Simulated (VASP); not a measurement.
# NiGe (P6/mmm) in VASP: single point with PBE

Aim: the single point of NiGe with PBE.

Everything below comes from runs of VASP 6.6.1. Logs are shortened: lines on timing, memory, paths and dates and some standing lists are left out, and cuts for length are marked.

## (1) The cell of the first run

It takes space group P6/mmm (No. 191, hexagonal). Conventional cell: a = 5.301 Å, b = 5.301 Å, c = 4.556 Å, α = 90.00°, β = 90.00°, γ = 120.00°. Within 3.0 Å of Ni (site symmetry mmm) lie 2 Ge at 2.28 Å and 4 Ni at 2.65 Å. Ge (site symmetry mmm) has 2 Ni at 2.28 Å and 4 Ge at 2.65 Å within 3.0 Å.

The cell was generated, and may not be a known phase.

## (2) Single point, PBE

INCAR

```
SYSTEM = NiGe
ALGO     = Normal         ! electronic algorithm
EDIFF    = 1E-6           ! SCF threshold, eV
ENCUT    = 600            ! plane-wave cutoff, eV
GGA      = PE             ! functional
GGA_COMPAT= .FALSE.      
ISIF     = 2              ! what is computed and relaxed
ISMEAR   = 0              ! smearing method
LASPH    = .TRUE.         ! aspherical terms in the spheres
LCHARG   = .FALSE.        ! write CHGCAR
LREAL    = .FALSE.        ! projectors in reciprocal space
LWAVE    = .FALSE.        ! write WAVECAR
NBANDS   = 45             ! bands
NELM     = 120            ! most SCF steps
PREC     = Accurate       ! precision mode
SIGMA    = 0.1            ! smearing width, eV
```

KPOINTS

```
k-points
0
G
  12 12 8
  0 0 0
```

POSCAR

```
NiGe
1.0
    5.3005779484      0.0000000000      0.0000000000
   -2.6502889742      4.5904351581      0.0000000000
    0.0000000000      0.0000000000      4.5557676700
Ni Ge
3 3
Direct
    0.5000000000      0.0000000000      0.5000000000
    0.0000000000      0.5000000000      0.5000000000
    0.5000000000      0.5000000000      0.5000000000
    0.5000000000      0.0000000000      0.0000000000
    0.0000000000      0.5000000000      0.0000000000
    0.5000000000      0.5000000000      0.0000000000
```

Potentials or basis: VASP PAW PBE potentials, release 64 (Ni, Ge_d).

Command:

```
> cat potpaw_PBE.64/Ni/POTCAR potpaw_PBE.64/Ge_d/POTCAR > POTCAR
> mpirun -np 1 vasp_std > vasp.out
```

OUTCAR:

```text
SYSTEM = NiGe
   EDIFF = 1E-6
   ENCUT = 600
   GGA = PE
   ISIF = 2
   ISMEAR = 0
   LASPH = .TRUE.
   LREAL = .FALSE.
   NELM = 120
   PREC = Accurate

 ion  position               nearest neighbor table
   1  0.500  0.000  0.500-   4 2.28   4 2.28   2 2.65   3 2.65   3 2.65   2 2.65
   2  0.000  0.500  0.500-   5 2.28   5 2.28   3 2.65   3 2.65   1 2.65   1 2.65
   3  0.500  0.500  0.500-   6 2.28   6 2.28   2 2.65   2 2.65   1 2.65   1 2.65
   4  0.500  0.000  0.000-   1 2.28   1 2.28   6 2.65   5 2.65   6 2.65   5 2.65
   5  0.000  0.500  0.000-   2 2.28   2 2.28   6 2.65   6 2.65   4 2.65   4 2.65
   6  0.500  0.500  0.000-   3 2.28   3 2.28   5 2.65   5 2.65   4 2.65   4 2.65

  LATTYP: Found a hexagonal cell.
 ALAT       =     5.3005779484
 C/A-ratio  =     0.8594850815

  Lattice vectors:

 A1 = (   5.3005779484,   0.0000000000,   0.0000000000)
 A2 = (  -2.6502889742,   4.5904351581,   0.0000000000)
 A3 = (   0.0000000000,   0.0000000000,   4.5557676700)

Analysis of symmetry for initial positions (statically):
=====================================================================
 Subroutine PRICEL returns:
 Original cell was already a primitive cell.

 Routine SETGRP: Setting up the symmetry group for a
 hexagonal supercell.

 Subroutine GETGRP returns: Found 24 space group operations
 (whereof 24 operations were pure point group operations)
 out of a pool of 24 trial point group operations.

The static configuration has the point symmetry D_6h.

Analysis of symmetry for dynamics (positions and initial velocities):
=====================================================================
 Subroutine PRICEL returns:
 Original cell was already a primitive cell.

 Routine SETGRP: Setting up the symmetry group for a
 hexagonal supercell.

 Subroutine GETGRP returns: Found 24 space group operations
 (whereof 24 operations were pure point group operations)
 out of a pool of 24 trial point group operations.

The dynamic configuration has the point symmetry D_6h.

 Subroutine INISYM returns: Found 24 space group operations
 (whereof 24 operations are pure point group operations),
 and found     1 'primitive' translations

----------------------------------------------------------------------------------------

                                     Primitive cell

  volume of cell :     110.8508

  direct lattice vectors                    reciprocal lattice vectors
     5.300577948  0.000000000  0.000000000     0.188658673  0.108922135  0.000000000
    -2.650288974  4.590435158  0.000000000     0.000000000  0.217844271  0.000000000
     0.000000000  0.000000000  4.555767670     0.000000000  0.000000000  0.219501975

  length of vectors
     5.300577948  5.300577948  4.555767670     0.217844271  0.217844271  0.219501975

  position of ions in fractional coordinates (direct lattice)
     0.500000000  0.000000000  0.500000000
     0.000000000  0.500000000  0.500000000
     0.500000000  0.500000000  0.500000000
     0.500000000  0.000000000  0.000000000
     0.000000000  0.500000000  0.000000000
     0.500000000  0.500000000  0.000000000

  ion indices of the primitive-cell ions
   primitive index   ion index
                 1           1
                 2           2
                 3           3
                 4           4
                 5           5
                 6           6

----------------------------------------------------------------------------------------

 KPOINTS: k-points

Automatic generation of k-mesh.
 Grid dimensions read from file:
 generate k-points for:   12   12    8

 Generating k-lattice:

  Cartesian coordinates                     Fractional coordinates (reciprocal lattice)
     0.015721556  0.009076845  0.000000000     0.083333333  0.000000000  0.000000000
     0.000000000  0.018153689  0.000000000     0.000000000  0.083333333  0.000000000
     0.000000000  0.000000000  0.027437747     0.000000000  0.000000000  0.125000000

  Length of vectors
     0.018153689  0.018153689  0.027437747

  Shift w.r.t. Gamma in fractional coordinates (k-lattice)
     0.000000000  0.000000000  0.000000000

 Subroutine IBZKPT returns following result:
 ===========================================

 Found     95 irreducible k-points:

 Following reciprocal coordinates:
            Coordinates               Weight
  0.000000  0.000000  0.000000      1.000000
  0.083333  0.000000  0.000000      6.000000
  0.166667  0.000000  0.000000      6.000000
  0.250000  0.000000  0.000000      6.000000
  0.333333  0.000000  0.000000      6.000000
  0.416667  0.000000  0.000000      6.000000
[... 16 lines left out ...]
  0.250000  0.000000  0.125000     12.000000
  0.333333  0.000000  0.125000     12.000000
 [... further k-points ...]
   k-points           NKPTS =     95   k-points in BZ     NKDIM =     95   number of bands    NBANDS=     45
   number of dos      NEDOS =    301   number of ions     NIONS =      6
   total plane-waves  NPLWV =  63504
   dimension x,y,z NGX =    42 NGY =   42 NGZ =   36
   dimension x,y,z NGXF=    84 NGYF=   84 NGZF=   72
   ions per type =               3   3
   NGX,Y,Z   is equivalent  to a cutoff of  13.17, 13.17, 13.14 a.u.
   NGXF,Y,Z  is equivalent  to a cutoff of  26.35, 26.35, 26.27 a.u.
 SYSTEM =  NiGe
   PREC   = accura    normal or accurate (medium, high low for compatibility)
   ISTART =      0    job   : 0-new  1-cont  2-samecut
   ICHARG =      2    charge: 1-file 2-atom 10-const
   ISPIN  =      1    spin polarized calculation?
   LNONCOLLINEAR =      F non collinear calculations
   LSORBIT =      F    spin-orbit coupling
   LASPH  =      T    aspherical Exc in radial PAW
   ENCUT  =  600.0 eV  44.10 Ry    6.64 a.u.  10.59 10.59  9.10*2*pi/ulx,y,z
   NELM   =    120;   NELMIN=  2; NELMDL= -5     # of ELM steps
   EDIFF  = 0.1E-05   stopping-criterion for ELM
   LREAL  =      F    real-space projection
   EDIFFG = 0.1E-04   stopping-criterion for IOM
   NSW    =      0    number of steps for IOM
   IBRION =     -1    ionic relax: 0-MD 1-quasi-New 2-CG
   NFREE  =      0    steps in history (QN), initial steepest desc. (CG)
   ISIF   =      2    stress and relaxation
   ISYM   =      2    0-nonsym 1-usesym 2-fastsym
   POTIM  = 0.5000    time-step for ionic-motion
   TEBEG  =    0.0;   TEEND  =   0.0 temperature during run
   PSTRESS=    0.0 pullay stress
   NELECT =      72.0000    total number of electrons
   NUPDOWN=      -1.0000    fix difference up-down
   EMIN   =  10.00;   EMAX   =-10.00  energy-range for DOS
   EFERMI =   0.00;   METHOD = LEGACY
   ISMEAR =     0;   SIGMA  =   0.10  broadening in eV -4-tet -1-fermi 0-gaus
   EFERMI_NEDOS =   21; number of points for ismear=-14 and -15
   IALGO  =     38    algorithm
   IMIX   =      4    mixing-type and parameters
     AMIX     =   0.40;   BMIX     =  1.00
     AMIX_MAG =   1.60;   BMIX_MAG =  1.00
  volume/ion in A,a.u.               =      18.48       124.68
  Fermi-wavevector in a.u.,A,eV,Ry     =   1.417771  2.679199 27.348728  2.010075
  Thomas-Fermi vector in A             =   2.538966
   LORBIT       =      0    0 simple, 1 ext, 2 COOP (PROOUT), +10 PAW based schemes
   GGA     = PE    functional components
   LHFCALC =     F    Hartree Fock is set to
   AEXX    =    0.0000 exact exchange contribution
   IVDW    =     0    specifies the selected vdW correction
   LEPSILON=     F    determine dielectric tensor
   LRPA    =     F    only Hartree local field effects (RPA)
 non-spin polarized calculation
 Gauss-broadening in eV      SIGMA  =   0.10
  energy-cutoff  :      600.00
  volume of cell :      110.85
 maximum number of plane-waves:      3727
   NGX = 21   NGY = 21   NGZ = 19

 number of electron      71.9999986 magnetization

 Free energy of the ion-electron system (eV)
  ---------------------------------------------------
  ext. energy  EPLUGINS =         0.00000000
  ---------------------------------------------------
  free energy    TOTEN  =       -27.15648642 eV

  energy without entropy =      -27.13343655  energy(sigma->0) =      -27.14496149

 E-fermi :   5.0932     XC(G=0): -10.5039

 val. band max:        5.0902527084   @ k =   0.2500   0.0000   0.1250
 cond. band min:       5.0982483525   @ k =   0.1667   0.0000   0.1250
 fundamental gap:      0.0079956441
 Fermi energy:         5.0932498480

 k-point     1 :       0.0000    0.0000    0.0000
  band No.  band energies     occupation
      1     -19.6942      2.00000
      2     -19.6544      2.00000
      3     -19.6544      2.00000
      4     -19.5182      2.00000
      5     -19.4960      2.00000
      6     -19.4644      2.00000
[... 37 lines left out ...]
     44      11.0864      0.00000
     45      12.5777      0.00000

 k-point     2 :       0.0833    0.0000    0.0000
  band No.  band energies     occupation
      1     -19.6907      2.00000
      2     -19.6534      2.00000
      3     -19.6499      2.00000
      4     -19.5165      2.00000
      5     -19.4951      2.00000
      6     -19.4666      2.00000
[... 37 lines left out ...]
     44      10.9694      0.00000
     45      12.5419      0.00000

 k-point     3 :       0.1667    0.0000    0.0000
  band No.  band energies     occupation
      1     -19.6810      2.00000
      2     -19.6499      2.00000
      3     -19.6367      2.00000
      4     -19.5117      2.00000
      5     -19.4925      2.00000
      6     -19.4731      2.00000
[... 37 lines left out ...]
     44      10.7432      0.00000
     45      11.6655      0.00000

 k-point     4 :       0.2500    0.0000    0.0000
  band No.  band energies     occupation
      1     -19.6697      2.00000
      2     -19.6408      2.00000
      3     -19.6158      2.00000
      4     -19.5045      2.00000
      5     -19.4887      2.00000
      6     -19.4841      2.00000
[... 901 lines left out ...]
     44      10.6022      0.00000
     45      11.7424      0.00000

 k-point    23 :       0.2500    0.0000    0.1250
  band No.  band energies     occupation
      1     -19.6694      2.00000
      2     -19.6406      2.00000
      3     -19.6157      2.00000
      4     -19.5043      2.00000
      5     -19.4874      2.00000
      6     -19.4838      2.00000
[... 37 lines left out ...]
     44      10.5868      0.00000
     45      10.7110      0.00000

 k-point    24 :       0.3333    0.0000    0.1250
  band No.  band energies     occupation
      1     -19.6624      2.00000
      2     -19.6223      2.00000
      3     -19.5889      2.00000
      4     -19.5024      2.00000
      5     -19.4962      2.00000
      6     -19.4800      2.00000
[... 37 lines left out ...]
     44      10.1654      0.00000
     45      10.7626      0.00000

 [... further k-points ...]

------------------------ aborting loop because EDIFF is reached ----------------------------------------

  FORCE on cell =-STRESS in cart. coord.  units (eV):
  Direction    XX          YY          ZZ          XY          YZ          ZX
  --------------------------------------------------------------------------------------
  -------------------------------------------------------------------------------------
  Total       -0.0137908     -0.0137908      0.3222554      0.0000000     -0.0000000      0.0000000
  in kB       -0.1993253     -0.1993253      4.6577070      0.0000000     -0.0000000      0.0000000
  external PRESSURE =       1.4196855 kB  Pullay stress =       0.0000000 kB

 VOLUME and BASIS-vectors are now :
 -----------------------------------------------------------------------------
  energy-cutoff  :      600.00
  volume of cell :      110.85
      direct lattice vectors                 reciprocal lattice vectors
     5.300577948  0.000000000  0.000000000     0.188658673  0.108922135  0.000000000
    -2.650288974  4.590435158  0.000000000     0.000000000  0.217844271  0.000000000
     0.000000000  0.000000000  4.555767670     0.000000000  0.000000000  0.219501975

 POSITION                                       TOTAL-FORCE (eV/Angst)
 -----------------------------------------------------------------------------------
      2.65029      0.00000      2.27788         0.000000      0.000000      0.000000
     -1.32514      2.29522      2.27788         0.000000      0.000000      0.000000
      1.32514      2.29522      2.27788         0.000000      0.000000      0.000000
      2.65029      0.00000      0.00000         0.000000      0.000000      0.000000
     -1.32514      2.29522      0.00000         0.000000      0.000000      0.000000
      1.32514      2.29522      0.00000         0.000000      0.000000      0.000000
 -----------------------------------------------------------------------------------
    total drift:                               -0.000000      0.000000     -0.000000

  FREE ENERGIE OF THE ION-ELECTRON SYSTEM (eV)
  ---------------------------------------------------
  free  energy   TOTEN  =       -27.1564864225 eV

  energy  without entropy=      -27.1334365479  energy(sigma->0) =      -27.14496149
```

It took 13 min on 1 thread of Oxide Virtual Turin-like, shared host; peak memory 0.52 GiB.

Results:

```
Free energy            : -27.1565 eV
Pressure               : 0.1 GPa
Band gap on the k mesh : zero (bands 36 and 37 overlap by 0.48 eV)
```

Levels at points of the mesh, in eV from the Fermi level:
```tsv
k point	band 34	band 35	band 36	band 37	band 38	band 39
(0.00, 0.00, 0.00)	-0.49	0.01	0.01	0.09	0.22	1.27
(0.50, 0.00, 0.00)	-0.49	-0.19	0.06	0.71	1.23	1.30
(0.00, 0.00, 0.50)	-0.48	0.09	0.09	0.09	0.58	2.29
(0.50, 0.00, 0.50)	-0.94	-0.49	-0.46	1.38	1.85	2.50
```

Spin polarisation is off, so any magnetic state and its effect on volume and gap are missing.
